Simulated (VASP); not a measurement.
# Be3B2Cl3 (P4/mmm) in VASP: single point with PBE+D3(BJ)

Aim: the single point of Be3B2Cl3 with PBE+D3(BJ).

All numbers are computed with VASP 6.6.1; they aren't measurements. Logs are shortened: lines on timing, memory, paths and dates and some standing lists are left out, and cuts for length are marked.

## Step 1: The cell of the first run

The structure is tetragonal, space group P4/mmm (No. 123). The conventional cell has a = 3.756 Å, b = 3.756 Å, c = 9.032 Å, α = 90.00°, β = 90.00°, γ = 90.00°. Within 2.7 Å of Be (site symmetry 4/mmm) lie 6 Cl at 1.99 to 2.66 Å. Within 2.5 Å of Be (site symmetry 4/mmm) lie 4 B at 1.88 Å. Within 2.7 Å of Be (site symmetry 4/mmm) lie 4 B at 1.88 Å and 2 Cl at 2.53 Å and 4 Be at 2.66 Å. Within 2.5 Å of B (site symmetry mmm) lie 4 Be at 1.88 Å. Cl (site symmetry 4mm) has 2 Be at 1.99 to 2.53 Å within 2.6 Å. Within 3.5 Å of Cl (site symmetry 4/mmm) lie 4 Be at 2.66 Å and 8 Cl at 3.32 Å.

## Step 2: Single point, PBE+D3(BJ)

File INCAR:

```
ALGO = Normal
EDIFF = 1E-6
ENCUT = 600
GGA = PE
GGA_COMPAT = F
ISIF = 2
ISMEAR = 0
IVDW = 12
LASPH = T
LCHARG = F
LREAL = F
LWAVE = F
NBANDS = 26
NELM = 120
PREC = Accurate
SIGMA = 0.1
```

File KPOINTS:

```
k-points
0
Gamma
  10 10 4
```

File POSCAR:

```
Be3B2Cl3
1.0
    3.7563083537      0.0000000000      0.0000000000
    0.0000000000      3.7563083537      0.0000000000
    0.0000000000      0.0000000000      9.0319643857
Be B Cl
3 2 3
Direct
    0.5000000000      0.5000000000      0.0000000000
    0.0000000000      0.0000000000      0.5000000000
    0.5000000000      0.5000000000      0.5000000000
    0.5000000000      0.0000000000      0.5000000000
    0.0000000000      0.5000000000      0.5000000000
    0.5000000000      0.5000000000      0.2201620296
    0.5000000000      0.5000000000      0.7798379704
    0.0000000000      0.0000000000      0.0000000000
```

Potentials or basis: VASP PAW PBE potentials, release 64 (Be, B, Cl).

The run is started by

```bash
$ cat potpaw_PBE.64/Be/POTCAR potpaw_PBE.64/B/POTCAR potpaw_PBE.64/Cl/POTCAR > POTCAR
$ mpirun -np 1 vasp_std > vasp.out
```

OUTCAR:

```text
EDIFF = 1E-6
   ENCUT = 600
   GGA = PE
   ISIF = 2
   ISMEAR = 0
   IVDW = 12
   LASPH = T
   LREAL = F
   NELM = 120
   PREC = Accurate
 IVDW          = 12

 ion  position               nearest neighbor table
   1  0.500  0.500  0.000-   6 1.99   7 1.99
   2  0.000  0.000  0.500-   4 1.88   5 1.88   5 1.88   4 1.88
   3  0.500  0.500  0.500-   4 1.88   5 1.88   4 1.88   5 1.88
   4  0.500  0.000  0.500-   2 1.88   3 1.88   3 1.88   2 1.88
   5  0.000  0.500  0.500-   2 1.88   3 1.88   2 1.88   3 1.88
   6  0.500  0.500  0.220-   1 1.99
   7  0.500  0.500  0.780-   1 1.99
   8  0.000  0.000  0.000-

  LATTYP: Found a simple tetragonal cell.
 ALAT       =     3.7563083537
 C/A-ratio  =     2.4044789552

  Lattice vectors:

 A1 = (   3.7563083537,   0.0000000000,   0.0000000000)
 A2 = (   0.0000000000,   3.7563083537,   0.0000000000)
 A3 = (   0.0000000000,   0.0000000000,   9.0319643857)

Analysis of symmetry for initial positions (statically):
=====================================================================
 Subroutine PRICEL returns:
 Original cell was already a primitive cell.

 Routine SETGRP: Setting up the symmetry group for a
 simple tetragonal supercell.

 Subroutine GETGRP returns: Found 16 space group operations
 (whereof 16 operations were pure point group operations)
 out of a pool of 16 trial point group operations.

The static configuration has the point symmetry D_4h.

Analysis of symmetry for dynamics (positions and initial velocities):
=====================================================================
 Subroutine PRICEL returns:
 Original cell was already a primitive cell.

 Routine SETGRP: Setting up the symmetry group for a
 simple tetragonal supercell.

 Subroutine GETGRP returns: Found 16 space group operations
 (whereof 16 operations were pure point group operations)
 out of a pool of 16 trial point group operations.

The dynamic configuration has the point symmetry D_4h.

 Subroutine INISYM returns: Found 16 space group operations
 (whereof 16 operations are pure point group operations),
 and found     1 'primitive' translations

----------------------------------------------------------------------------------------

                                     Primitive cell

  volume of cell :     127.4397

[... 104 lines left out ...]
   IBRION =     -1    ionic relax: 0-MD 1-quasi-New 2-CG
   NFREE  =      0    steps in history (QN), initial steepest desc. (CG)
   ISIF   =      2    stress and relaxation
   ISYM   =      2    0-nonsym 1-usesym 2-fastsym
   POTIM  = 0.5000    time-step for ionic-motion
   TEBEG  =    0.0;   TEEND  =   0.0 temperature during run
   PSTRESS=    0.0 pullay stress
   NELECT =      33.0000    total number of electrons
   NUPDOWN=      -1.0000    fix difference up-down
   EMIN   =  10.00;   EMAX   =-10.00  energy-range for DOS
   EFERMI =   0.00;   METHOD = LEGACY
   ISMEAR =     0;   SIGMA  =   0.10  broadening in eV -4-tet -1-fermi 0-gaus
   EFERMI_NEDOS =   21; number of points for ismear=-14 and -15
   IALGO  =     38    algorithm
   IMIX   =      4    mixing-type and parameters
     AMIX     =   0.40;   BMIX     =  1.00
     AMIX_MAG =   1.60;   BMIX_MAG =  1.00
  volume/ion in A,a.u.               =      15.93       107.50
  Fermi-wavevector in a.u.,A,eV,Ry     =   1.043465  1.971863 14.814287  1.088819
  Thomas-Fermi vector in A             =   2.178175
   LORBIT       =      0    0 simple, 1 ext, 2 COOP (PROOUT), +10 PAW based schemes
   GGA     = PE    functional components
   LHFCALC =     F    Hartree Fock is set to
   AEXX    =    0.0000 exact exchange contribution
   IVDW    =    12    specifies the selected vdW correction
   LEPSILON=     F    determine dielectric tensor
   LRPA    =     F    only Hartree local field effects (RPA)
 non-spin polarized calculation
 Gauss-broadening in eV      SIGMA  =   0.10
  energy-cutoff  :      600.00
  volume of cell :      127.44
 maximum number of plane-waves:      4293
   NGX = 15   NGY = 15   NGZ = 37

 number of electron      32.9999997 magnetization

 Free energy of the ion-electron system (eV)
  ---------------------------------------------------
  ext. energy  EPLUGINS =         0.00000000
  ---------------------------------------------------
  free energy    TOTEN  =       -28.14598302 eV

  energy without entropy =      -28.13866903  energy(sigma->0) =      -28.14232602

 E-fermi :   2.1472     XC(G=0):  -8.9672

 val. band max:        2.1032725135   @ k =   0.3000   0.0000   0.2500
 cond. band min:       2.1980850188   @ k =   0.3000   0.3000   0.2500
 fundamental gap:      0.0948125053
 Fermi energy:         2.1471810729

 k-point     1 :       0.0000    0.0000    0.0000
  band No.  band energies     occupation
      1     -12.9242      2.00000
      2     -12.5939      2.00000
      3     -11.3702      2.00000
      4      -8.0624      2.00000
      5      -3.1493      2.00000
      6      -2.5431      2.00000
[... 685 lines left out ...]
     25       9.3078      0.00000
     26      10.4901      0.00000

 [... further k-points ...]

------------------------ aborting loop because EDIFF is reached ----------------------------------------

 Edisp (eV)   -1.47623

 E8    (eV) :    -0.5013

  FORCE on cell =-STRESS in cart. coord.  units (eV):
  Direction    XX          YY          ZZ          XY          YZ          ZX
  --------------------------------------------------------------------------------------
  -------------------------------------------------------------------------------------
  Total      -1.55428    -1.55428    -1.56381     0.00000     0.00000    -0.00000
  in kB     -19.54046   -19.54046   -19.66026     0.00000     0.00000    -0.00000
  external pressure =      -19.58 kB  Pullay stress =        0.00 kB

 VOLUME and BASIS-vectors are now :
 -----------------------------------------------------------------------------
  energy-cutoff  :      600.00
  volume of cell :      127.44
      direct lattice vectors                 reciprocal lattice vectors
     3.756308354  0.000000000  0.000000000     0.266218826  0.000000000  0.000000000
     0.000000000  3.756308354  0.000000000     0.000000000  0.266218826  0.000000000
     0.000000000  0.000000000  9.031964386     0.000000000  0.000000000  0.110717886

 POSITION                                       TOTAL-FORCE (eV/Angst)
 -----------------------------------------------------------------------------------
      1.87815      1.87815      0.00000        -0.000000     -0.000000      0.000000
      0.00000      0.00000      4.51598        -0.000000     -0.000000      0.000000
      1.87815      1.87815      4.51598        -0.000000     -0.000000      0.000000
      1.87815      0.00000      4.51598        -0.000000     -0.000000      0.000000
      0.00000      1.87815      4.51598        -0.000000     -0.000000      0.000000
      1.87815      1.87815      1.98850        -0.000000      0.000000      0.006184
      1.87815      1.87815      7.04347         0.000000      0.000000     -0.006184
      0.00000      0.00000      0.00000        -0.000000     -0.000000      0.000000
 -----------------------------------------------------------------------------------
    total drift:                                0.000000      0.000000      0.000000

  FREE ENERGIE OF THE ION-ELECTRON SYSTEM (eV)
  ---------------------------------------------------
  free  energy   TOTEN  =       -29.6222127729 eV

  energy  without entropy=      -29.6148987765  energy(sigma->0) =      -29.61855577
```

OSZICAR:

```text
N       E                     dE             d eps       ncg     rms          rms(c)
DAV:   1     0.150841891516E+03    0.15084E+03   -0.14669E+04  3276   0.119E+03
DAV:   2    -0.155089576846E+02   -0.16635E+03   -0.15580E+03  4358   0.210E+02
DAV:   3    -0.289081369173E+02   -0.13399E+02   -0.12903E+02  4240   0.615E+01
DAV:   4    -0.291470536838E+02   -0.23892E+00   -0.23806E+00  4080   0.958E+00
DAV:   5    -0.291526394818E+02   -0.55858E-02   -0.55820E-02  4262   0.148E+00    0.736E+00
DAV:   6    -0.283164380805E+02    0.83620E+00   -0.10600E+00  4108   0.434E+00    0.483E+00
DAV:   7    -0.281446325971E+02    0.17181E+00   -0.51244E-01  3968   0.320E+00    0.200E+00
DAV:   8    -0.281440381742E+02    0.59442E-03   -0.34849E-02  4198   0.115E+00    0.699E-01
DAV:   9    -0.281459106737E+02   -0.18725E-02   -0.98326E-03  3636   0.525E-01    0.176E-01
DAV:  10    -0.281457154410E+02    0.19523E-03   -0.89414E-04  4024   0.204E-01    0.679E-02
DAV:  11    -0.281459523162E+02   -0.23688E-03   -0.35122E-04  3690   0.928E-02    0.203E-02
DAV:  12    -0.281459710228E+02   -0.18707E-04   -0.26832E-05  4054   0.337E-02    0.149E-02
DAV:  13    -0.281459775132E+02   -0.64904E-05   -0.67771E-06  4078   0.152E-02    0.527E-03
DAV:  14    -0.281459827143E+02   -0.52011E-05   -0.64950E-06  3556   0.128E-02    0.211E-03
DAV:  15    -0.281459830223E+02   -0.30802E-06   -0.38637E-07  3066   0.332E-03
   1 F= -.29622213E+02 E0= -.29618556E+02  d E =-.731400E-02
```

Wall time 3.8 min (1 thread of Intel Xeon 8481C, shared host); peak memory 0.38 GiB.

What came out:

```yaml
Free_energy: -29.6222 eV
Pressure: -2.0 GPa
Largest_force: 0.006 eV/Å
Band_gap_on_the_k_mesh: zero (an odd number of electrons rules out a gap without spin polarisation)
Dispersion_energy_per_atom: -0.185 eV
```

Forces on the atoms (eV/Å):
```
Be   0.000  0.000  0.000
Be   0.000  0.000  0.000
Be   0.000  0.000  0.000
B    0.000  0.000  0.000
B    0.000  0.000  0.000
Cl   0.000  0.000  0.006
Cl   0.000  0.000 -0.006
Cl   0.000  0.000  0.000
```

Levels at points of the mesh, in eV from the Fermi level:
| k point | band 13 | band 14 | band 15 | band 16 | band 17 | band 18 | band 19 | band 20 |
| --- | --- | --- | --- | --- | --- | --- | --- | --- |
| (0.00, 0.00, 0.00) | -1.76 | -1.76 | -0.79 | -0.79 | -0.58 | 1.87 | 1.87 | 3.14 |
| (0.50, 0.00, 0.00) | -1.61 | -1.45 | -1.44 | -1.04 | 0.51 | 0.81 | 1.01 | 1.10 |
| (0.50, 0.50, 0.00) | -2.98 | -1.38 | -1.38 | -1.36 | 1.41 | 1.41 | 3.09 | 4.63 |
| (0.00, 0.00, 0.50) | -1.61 | -1.27 | -1.26 | -0.88 | -0.88 | 1.86 | 1.86 | 3.14 |
| (0.50, 0.00, 0.50) | -1.85 | -1.45 | -1.22 | -0.55 | 0.07 | 1.02 | 1.03 | 1.08 |
| (0.50, 0.50, 0.50) | -2.54 | -1.84 | -1.84 | -1.35 | 1.56 | 1.56 | 2.99 | 3.38 |

Caveat: an odd number of electrons without spin polarisation forces a metal; a magnetic or distorted state may lie lower.

The gap in the log of VASP goes by the Fermi energy; the results here count the filled bands.